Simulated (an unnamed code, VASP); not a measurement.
## MgH in VASP and in the unnamed code

The input INCAR:

```
ALGO = Normal
EDIFF = 1E-6
EDIFFG = -0.04
ENCUT = 600
GGA = PE
IBRION = 2
ISIF = 3
ISMEAR = 0
LASPH = T
LCHARG = F
LREAL = F
LWAVE = F
NELM = 100
NSW = 90
PREC = Accurate
SIGMA = 0.1
```

KPOINTS

```
k-points
0
Gamma
  6 6 4
```

The input POSCAR:

```
MgH
1.0
    3.3917235357      0.0000000000      0.0000000000
    0.0000000000      3.3917235357      0.0000000000
    0.0000000000      0.0000000000      4.4431203599
Mg H
2 2
Direct
    0.0000000000      0.5000000000      0.0000000000
    0.5000000000      0.0000000000      0.5000000000
    0.5000000000      0.5000000000      0.2500000000
    0.5000000000      0.5000000000      0.7500000000
```

Input for the unnamed code:

```yaml
crystal:
  lattice:
    - [3.3917235357, 0.0, 0.0]
    - [0.0, 3.3917235357, 0.0]
    - [0.0, 0.0, 4.4431203599]
  atoms:
    - { symbol: Mg, position: [0.0, 0.5, 0.0] }
    - { symbol: Mg, position: [0.5, 0.0, 0.5] }
    - { symbol: H, position: [0.5, 0.5, 0.25] }
    - { symbol: H, position: [0.5, 0.5, 0.75] }
basis:
  ecutwfc: 420
kpoints:
  mp_grid: { grid: [6, 6, 4] }
hamiltonian:
  xc: pbe
scf:
  occupations: { method: gaussian, width: 0.1 }
  lower_state_search: "off"
output:
  forces: true
  stress: true
  eigenvalues: true
relax:
  adjacent_minimum: "off"
  f_tol: 0.04
  max_steps: 70
  cell: { stress_tol: 0.4 }
```

Change from the starting cell: ordered vacancies on the anion sites of fluorite (P4_2/mmc, No. 131).

Alike in both runs: task relaxation of cell and atoms; functional PBE; k mesh 6 × 6 × 4; occupations gaussian, width 0.1 eV; no spin polarisation.

|  | VASP | unnamed code |
| --- | --- | --- |
| version | VASP 6.6.1 | unnamed code |
| potentials or method | VASP PAW PBE potentials, release 64 (Mg, H) | scalar-relativistic, plane waves, PAW |
| plane-wave cutoff (eV) | 600 | 420 |
| valence electrons in the cell | 6 | 22 |

|  | VASP | unnamed code | unnamed code less VASP |
| --- | --- | --- | --- |
| gap on the k mesh at the Fermi level, each at its own relaxed structure (eV) | none | none | - |
| relaxed volume (Å³/atom) | 12.68 | 12.77 | +0.084 |
| relaxed length of the cell vector where the two differ most in proportion (Å) | 4.506 | 4.516 | +0.0107 |

A gap of «none» marks a metal or a gap that the smearing closes. VASP's potentials hold 6 valence electrons a cell and the unnamed code's 22, so a difference there can come from the potentials and not from the codes.

How long it took:

|  | VASP | unnamed code |
| --- | --- | --- |
| wall time | not given | 4.8 s |
| run on | 1 core | 1 thread |
| processor | Intel Xeon 6975P-C (Granite Rapids) | Arm Neoverse V1 |
| launch command | `mpirun -np 1 vasp_std > vasp.out` | `dft run input.yaml --threads 1 --pin off --max-ram 2048MiB --backend cpu --events-out ev --progress --plain --runs-dir out` |

Each time is that of a single run on a host shared with other jobs, which can slow it. The unnamed code's time covers its whole relaxation, of 4 steps. The unnamed code was a development build.
